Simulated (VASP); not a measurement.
# Fe in VASP: further runs

The runs below take Fe through single point, with PBE.

Everything below comes from runs of VASP 6.6.1. Logs are shortened: lines on timing, memory, paths and dates and some standing lists are left out, and cuts for length are marked.

**1. The cell of the first run**

The cell holds a slab with vacuum, 7 atoms: a = 4.004 Å, b = 4.004 Å, c = 13.749 Å, α = 90.00°, β = 90.00°, γ = 120.00°.

**2. Single point, PBE, collinear spin, ferromagnetic start**

INCAR reads:

```
PREC = Accurate ; ENCUT = 520
EDIFF = 1E-6 ; ISMEAR = -1
SIGMA = 0.1 ; LREAL = False
LASPH = True ; NELM = 150
ALGO = Normal ; ISIF = 2
LWAVE = False ; LCHARG = False
ISPIN = 2 ; MAGMOM = 2.5 2.5 2.5 2.5 2.5 2.5 2.5
LORBIT = 11 ; LMAXMIX = 4
LDIPOL = True ; IDIPOL = 3
DIPOL = 0.5 0.5 0.500 ; GGA = PE
NBANDS = 41
```

KPOINTS reads:

```
Automatic mesh
0
Gamma
  11 11 1
```

POSCAR reads:

```
Fe
1.0
    4.0041382862      0.0000000000      0.0000000000
   -2.0020691431      3.4676854761      0.0000000000
    0.0000000000      0.0000000000     13.7487000000
Fe
7
Direct
    0.0000000000      0.0000000000      0.3273035728
    0.3333333333      0.6666666667      0.3856349492
    0.6666666667      0.3333333333      0.4333509308
    0.0000000000      0.0000000000      0.5000000251
    0.3333333333      0.6666666667      0.5666490719
    0.6666666667      0.3333333333      0.6143650207
    0.0000000000      0.0000000000      0.6726964272
```

Potentials or basis: VASP PAW PBE potentials, release 64 (Fe).

The run is started by

```sh
$ cat potpaw_PBE.64/Fe/POTCAR > POTCAR
$ mpirun -np 1 vasp_std > vasp.out
```

OUTCAR:

```text
PREC = Accurate
   ENCUT = 520
   EDIFF = 1E-6
   ISMEAR = -1
   LREAL = False
   LASPH = True
   NELM = 150
   ISIF = 2
   ISPIN = 2
   LORBIT = 11
   GGA = PE

 ion  position               nearest neighbor table
   1  0.000  0.000  0.327-   4 2.37   2 2.45   2 2.45   2 2.45   3 2.73   3 2.73   3 2.73
   2  0.333  0.667  0.386-   3 2.40   3 2.40   3 2.40   1 2.45   1 2.45   1 2.45   5 2.49   4 2.80
                             4 2.80   4 2.80
   3  0.667  0.333  0.433-   2 2.40   2 2.40   2 2.40   4 2.49   4 2.49   4 2.49   6 2.49   1 2.73
                             1 2.73   1 2.73   5 2.95   5 2.95   5 2.95
   4  0.000  0.000  0.500-   7 2.37   1 2.37   5 2.49   5 2.49   5 2.49   3 2.49   3 2.49   3 2.49
                             6 2.80   6 2.80   6 2.80   2 2.80   2 2.80   2 2.80
   5  0.333  0.667  0.567-   6 2.40   6 2.40   6 2.40   4 2.49   4 2.49   4 2.49   2 2.49   7 2.73
                             7 2.73   7 2.73   3 2.95   3 2.95   3 2.95
   6  0.667  0.333  0.614-   5 2.40   5 2.40   5 2.40   7 2.45   7 2.45   7 2.45   3 2.49   4 2.80
                             4 2.80   4 2.80
   7  0.000  0.000  0.673-   4 2.37   6 2.45   6 2.45   6 2.45   5 2.73   5 2.73   5 2.73

  LATTYP: Found a hexagonal cell.
 ALAT       =     4.0041382862
 C/A-ratio  =     3.4336226717

  Lattice vectors:

 A1 = (   4.0041382862,   0.0000000000,   0.0000000000)
 A2 = (  -2.0020691431,   3.4676854761,   0.0000000000)
 A3 = (   0.0000000000,   0.0000000000,  13.7487000000)

Analysis of symmetry for initial positions (statically):
=====================================================================
 Subroutine PRICEL returns:
 Original cell was already a primitive cell.

 Routine SETGRP: Setting up the symmetry group for a
 hexagonal supercell.

 Subroutine GETGRP returns: Found 12 space group operations
 (whereof 12 operations were pure point group operations)
 out of a pool of 24 trial point group operations.

The static configuration has the point symmetry D_3d.

Analysis of symmetry for dynamics (positions and initial velocities):
=====================================================================
 Subroutine PRICEL returns:
 Original cell was already a primitive cell.

 Routine SETGRP: Setting up the symmetry group for a
 hexagonal supercell.

 Subroutine GETGRP returns: Found 12 space group operations
 (whereof 12 operations were pure point group operations)
 out of a pool of 24 trial point group operations.

The dynamic configuration has the point symmetry D_3d.

Analysis of structural, dynamic, and magnetic symmetry:
=====================================================================
 Subroutine PRICEL returns:
 Original cell was already a primitive cell.

 Routine SETGRP: Setting up the symmetry group for a
 hexagonal supercell.

 Subroutine GETGRP returns: Found 12 space group operations
 (whereof 12 operations were pure point group operations)
 out of a pool of 24 trial point group operations.

The overall configuration has the point symmetry D_3d.

 Subroutine INISYM returns: Found 12 space group operations
 (whereof 12 operations are pure point group operations),
 and found     1 'primitive' translations

----------------------------------------------------------------------------------------

                                     Primitive cell

  volume of cell :     190.9020

  direct lattice vectors                    reciprocal lattice vectors
     4.004138286  0.000000000  0.000000000     0.249741624  0.144188394  0.000000000
    -2.002069143  3.467685476  0.000000000     0.000000000  0.288376788  0.000000000
     0.000000000  0.000000000 13.748700000     0.000000000  0.000000000  0.072734149

  length of vectors
     4.004138286  4.004138286 13.748700000     0.288376788  0.288376788  0.072734149

  position of ions in fractional coordinates (direct lattice)
     0.000000000  0.000000000  0.327303573
     0.333333333  0.666666667  0.385634949
     0.666666667  0.333333333  0.433350931
     0.000000000  0.000000000  0.500000025
     0.333333333  0.666666667  0.566649072
     0.666666667  0.333333333  0.614365021
     0.000000000  0.000000000  0.672696427

  ion indices of the primitive-cell ions
   primitive index   ion index
                 1           1
                 2           2
                 3           3
                 4           4
                 5           5
                 6           6
                 7           7

----------------------------------------------------------------------------------------

 KPOINTS: Automatic mesh

Automatic generation of k-mesh.
 Grid dimensions read from file:
 generate k-points for:   11   11    1

 Generating k-lattice:

  Cartesian coordinates                     Fractional coordinates (reciprocal lattice)
     0.022703784  0.013108036  0.000000000     0.090909091  0.000000000  0.000000000
     0.000000000  0.026216072  0.000000000     0.000000000  0.090909091  0.000000000
     0.000000000  0.000000000  0.072734149     0.000000000  0.000000000  1.000000000

  Length of vectors
     0.026216072  0.026216072  0.072734149

  Shift w.r.t. Gamma in fractional coordinates (k-lattice)
     0.000000000  0.000000000  0.000000000

 Subroutine IBZKPT returns following result:
 ===========================================

 Found     16 irreducible k-points:

 Following reciprocal coordinates:
            Coordinates               Weight
  0.000000  0.000000  0.000000      1.000000
  0.090909 -0.000000  0.000000      6.000000
  0.181818 -0.000000  0.000000      6.000000
  0.272727 -0.000000  0.000000      6.000000
  0.363636 -0.000000  0.000000      6.000000
  0.454545 -0.000000  0.000000      6.000000
[... 8 lines left out ...]
  0.272727  0.272727  0.000000      6.000000
  0.363636  0.272727  0.000000      6.000000
   k-points           NKPTS =     16   k-points in BZ     NKDIM =     16   number of bands    NBANDS=     41
   number of dos      NEDOS =    301   number of ions     NIONS =      7
   total plane-waves  NPLWV =  97200
   dimension x,y,z NGX =    30 NGY =   30 NGZ =  108
   dimension x,y,z NGXF=    60 NGYF=   60 NGZF=  216
   ions per type =               7
   NGX,Y,Z   is equivalent  to a cutoff of  12.46, 12.46, 13.06 a.u.
   NGXF,Y,Z  is equivalent  to a cutoff of  24.91, 24.91, 26.12 a.u.
 SYSTEM =  unknown system
   PREC   = accura    normal or accurate (medium, high low for compatibility)
   ISTART =      0    job   : 0-new  1-cont  2-samecut
   ICHARG =      2    charge: 1-file 2-atom 10-const
   ISPIN  =      2    spin polarized calculation?
   LNONCOLLINEAR =      F non collinear calculations
   LSORBIT =      F    spin-orbit coupling
   LASPH  =      T    aspherical Exc in radial PAW
   ENCUT  =  520.0 eV  38.22 Ry    6.18 a.u.   7.45  7.45 25.56*2*pi/ulx,y,z
   NELM   =    150;   NELMIN=  2; NELMDL= -5     # of ELM steps
   EDIFF  = 0.1E-05   stopping-criterion for ELM
   LREAL  =      F    real-space projection
   EDIFFG = 0.1E-04   stopping-criterion for IOM
   NSW    =      0    number of steps for IOM
   IBRION =     -1    ionic relax: 0-MD 1-quasi-New 2-CG
   NFREE  =      0    steps in history (QN), initial steepest desc. (CG)
   ISIF   =      2    stress and relaxation
   ISYM   =      2    0-nonsym 1-usesym 2-fastsym
   POTIM  = 0.5000    time-step for ionic-motion
   TEBEG  =    0.0;   TEEND  =   0.0 temperature during run
   PSTRESS=    0.0 pullay stress
   NELECT =      56.0000    total number of electrons
   NUPDOWN=      -1.0000    fix difference up-down
   EMIN   =  10.00;   EMAX   =-10.00  energy-range for DOS
   EFERMI =   0.00;   METHOD = LEGACY
   ISMEAR =    -1;   SIGMA  =   0.10  broadening in eV -4-tet -1-fermi 0-gaus
   EFERMI_NEDOS =   21; number of points for ismear=-14 and -15
   IALGO  =     38    algorithm
   IMIX   =      4    mixing-type and parameters
     AMIX     =   0.40;   BMIX     =  1.00
     AMIX_MAG =   1.60;   BMIX_MAG =  1.00
  volume/ion in A,a.u.               =      27.27       184.04
  Fermi-wavevector in a.u.,A,eV,Ry     =   1.087762  2.055573 16.098781  1.183227
  Thomas-Fermi vector in A             =   2.223929
   LORBIT       =     11    0 simple, 1 ext, 2 COOP (PROOUT), +10 PAW based schemes
   GGA     = PE    functional components
   LHFCALC =     F    Hartree Fock is set to
   AEXX    =    0.0000 exact exchange contribution
   IVDW    =     0    specifies the selected vdW correction
   LEPSILON=     F    determine dielectric tensor
   LRPA    =     F    only Hartree local field effects (RPA)
 spin polarized calculation
  energy-cutoff  :      520.00
  volume of cell :      190.90
 maximum number of plane-waves:      5179
 NGX is ok and might be reduce to    30
   NGX = 15   NGY = 15   NGZ = 51

 number of electron      56.0000016 magnetization      18.1271374

 dipolmoment           0.000000      0.000000      0.000000 electrons x Angstroem

 Free energy of the ion-electron system (eV)
  ---------------------------------------------------
  ext. energy  EPLUGINS =         0.00000000
  ---------------------------------------------------
  free energy    TOTEN  =       -53.08291091 eV

  energy without entropy =      -52.78076524  energy(sigma->0) =      -52.93183808

 E-fermi :   0.2773     XC(G=0):  -6.9696

 val. band max:        0.2685880161   @ k =   0.2727   0.0909   0.0000
 cond. band min:       0.2869830629   @ k =   0.4545  -0.0000   0.0000
 fundamental gap:      0.0183950468
 Fermi energy:         0.2772585895

 spin component 1

 k-point     1 :       0.0000    0.0000    0.0000
  band No.  band energies     occupation
      1      -7.3852      1.00000
      2      -5.3342      1.00000
      3      -4.2447      1.00000
      4      -4.2447      1.00000
      5      -3.4361      1.00000
      6      -3.4361      1.00000
[... 32 lines left out ...]
     39       2.0404      0.00000
[... 644 lines left out ...]
     39       0.9279      0.00149
     40       1.3451      0.00002
 Fermi energy:         0.2772585895

 spin component 2

 k-point     1 :       0.0000    0.0000    0.0000
  band No.  band energies     occupation
      1      -7.1343      1.00000
      2      -4.9059      1.00000
      3      -2.3412      1.00000
      4      -2.3152      1.00000
      5      -2.3152      1.00000
      6      -1.5890      1.00000
[... 32 lines left out ...]
     39       3.4301      0.00000
[... 644 lines left out ...]
     39       2.9240      0.00000
     40       3.2322      0.00000
 [bands above 40 left out]

------------------------ aborting loop because EDIFF is reached ----------------------------------------

 vacuum level on the upper side and lower side of the slab       (xc-potential included)        -0.930        -0.930

  FORCE on cell =-STRESS in cart. coord.  units (eV):
  Direction    XX          YY          ZZ          XY          YZ          ZX
  --------------------------------------------------------------------------------------
  -------------------------------------------------------------------------------------
  Total       -1.0192658     -1.0192658     -0.0465919      0.0000000     -0.0000000      0.0000000
  in kB       -8.5543621     -8.5543621     -0.3910304      0.0000000     -0.0000000      0.0000000
  external PRESSURE =      -5.8332515 kB  Pullay stress =       0.0000000 kB

 VOLUME and BASIS-vectors are now :
 -----------------------------------------------------------------------------
  energy-cutoff  :      520.00
  volume of cell :      190.90
      direct lattice vectors                 reciprocal lattice vectors
     4.004138286  0.000000000  0.000000000     0.249741624  0.144188394  0.000000000
    -2.002069143  3.467685476  0.000000000     0.000000000  0.288376788  0.000000000
     0.000000000  0.000000000 13.748700000     0.000000000  0.000000000  0.072734149

 POSITION                                       TOTAL-FORCE (eV/Angst)
 -----------------------------------------------------------------------------------
      0.00000      0.00000      4.50000         0.000000     -0.000000      0.011106
     -0.00000      2.31179      5.30198         0.000000      0.000000     -0.015884
      2.00207      1.15590      5.95801         0.000000      0.000000      0.007466
      0.00000      0.00000      6.87435        -0.000000      0.000000      0.000000
     -0.00000      2.31179      7.79069        -0.000000     -0.000000     -0.007466
      2.00207      1.15590      8.44672        -0.000000      0.000000      0.015884
      0.00000      0.00000      9.24870        -0.000000      0.000000     -0.011106
 -----------------------------------------------------------------------------------
    total drift:                                0.000000     -0.000000      0.000029

  FREE ENERGIE OF THE ION-ELECTRON SYSTEM (eV)
  ---------------------------------------------------
  free  energy   TOTEN  =       -53.0829109071 eV

  energy  without entropy=      -52.7807652433  energy(sigma->0) =      -52.93183808

 vacuum level on the upper side and lower side of the slab         3.270         3.270

 total charge

# of ion       s       p       d       tot
------------------------------------------
    1        0.465   0.296   6.200   6.961
    2        0.492   0.460   6.277   7.229
    3        0.483   0.494   6.224   7.201
    4        0.484   0.537   6.256   7.277
    5        0.483   0.494   6.224   7.201
    6        0.492   0.460   6.277   7.229
    7        0.465   0.296   6.200   6.961
--------------------------------------------------
tot          3.364   3.036  43.659  50.059

 magnetization (x)

# of ion       s       p       d       tot
------------------------------------------
    1        0.010   0.005   2.833   2.848
    2       -0.012  -0.022   2.363   2.329
    3       -0.008  -0.044   2.526   2.473
    4       -0.014  -0.057   2.467   2.395
    5       -0.008  -0.044   2.526   2.473
    6       -0.012  -0.022   2.363   2.329
    7        0.010   0.005   2.833   2.848
--------------------------------------------------
tot         -0.035  -0.181  17.910  17.695
```

Wall time 5.3 min (1 thread of Intel Xeon 6975P-C (Granite Rapids), shared host); peak memory 0.45 GiB.

Results:

```yaml
Free_energy: -53.0829 eV
Largest_force: 0.016 eV/Å
Net_moment: 18.13 μB per cell
Site_moments: Fe +2.85, +2.33, +2.47, +2.40 μB
Valence_electrons_inside_the_program's_atomic_spheres: Fe 6.96, 7.23, 7.20, 7.28
```

Forces on the atoms (eV/Å):
```
Fe   0.000  0.000  0.011
Fe   0.000  0.000 -0.016
Fe   0.000  0.000  0.007
Fe   0.000  0.000  0.000
Fe   0.000  0.000 -0.007
Fe   0.000  0.000  0.016
Fe   0.000  0.000 -0.011
```

Levels at points of the mesh, in eV from the Fermi level:
Spin up:
| k point | band 33 | band 34 | band 35 | band 36 | band 37 | band 38 | band 39 | band 40 | band 41 |
| --- | --- | --- | --- | --- | --- | --- | --- | --- | --- |
| (0.00, 0.00, 0.00) | -0.80 | -0.68 | -0.68 | -0.41 | -0.16 | -0.16 | 1.76 | 3.19 | 5.92 |
Spin down:
```csv
k point,band 16,band 17,band 18,band 19,band 20,band 21,band 22,band 23
"(0.00, 0.00, 0.00)",-0.55,-0.55,-0.26,-0.25,-0.25,-0.05,0.50,1.34
```

**3. Single point, PBE, collinear spin, ferromagnetic start**

INCAR reads:

```
SYSTEM = Fe
ALGO = Normal ; DIPOL = 0.5 0.5 0.500
EDIFF = 1E-6 ; ENCUT = 520
GGA = PE ; IDIPOL = 3
ISIF = 2 ; ISMEAR = -1
ISPIN = 2 ; LASPH = .True.
LCHARG = .False. ; LDIPOL = .True.
LMAXMIX = 4 ; LORBIT = 11
LREAL = .False. ; LWAVE = .False.
MAGMOM = 2.5 2.5 2.5 2.5 2.5 2.5 2.5 ; NBANDS = 41
NELM = 150 ; PREC = Accurate
SIGMA = 0.1
```

KPOINTS reads:

```
k-points
0
Gamma
  11 11 1
  0 0 0
```

POSCAR is that of step 2.

Potentials or basis: VASP PAW PBE potentials, release 64 (Fe).

The run is started by

```sh
$ cat potpaw_PBE.64/Fe/POTCAR > POTCAR
$ mpirun -np 1 vasp_std > vasp.out
```

Run time: 4.7 min. Hardware: 1 thread of Intel Xeon 6975P-C (Granite Rapids), shared host; peak memory 0.45 GiB.

It converged, with:

```
Free energy                                           : -53.0829 eV
Largest force                                         : 0.016 eV/Å
Net moment                                            : 18.13 μB per cell
Site moments                                          : Fe +2.85, +2.33, +2.47, +2.40 μB
Valence electrons inside the program's atomic spheres : Fe 6.96, 7.23, 7.20, 7.28
```

Forces in eV/Å, atoms in the order of the input:
```
Fe   0.000  0.000  0.011
Fe   0.000  0.000 -0.016
Fe   0.000  0.000  0.007
Fe   0.000  0.000  0.000
Fe   0.000  0.000 -0.007
Fe   0.000  0.000  0.016
Fe   0.000  0.000 -0.011
```

Levels at points of the mesh, in eV from the Fermi level:
Spin up:
```csv
k point,band 33,band 34,band 35,band 36,band 37,band 38,band 39,band 40,band 41
"(0.00, 0.00, 0.00)",-0.80,-0.68,-0.68,-0.41,-0.16,-0.16,1.76,3.19,5.92
```
Spin down:
| k point | band 15 | band 16 | band 17 | band 18 | band 19 | band 20 | band 21 | band 22 | band 23 | band 24 |
| --- | --- | --- | --- | --- | --- | --- | --- | --- | --- | --- |
| (0.00, 0.00, 0.00) | -0.86 | -0.55 | -0.55 | -0.26 | -0.25 | -0.25 | -0.05 | 0.50 | 1.34 | 1.46 |
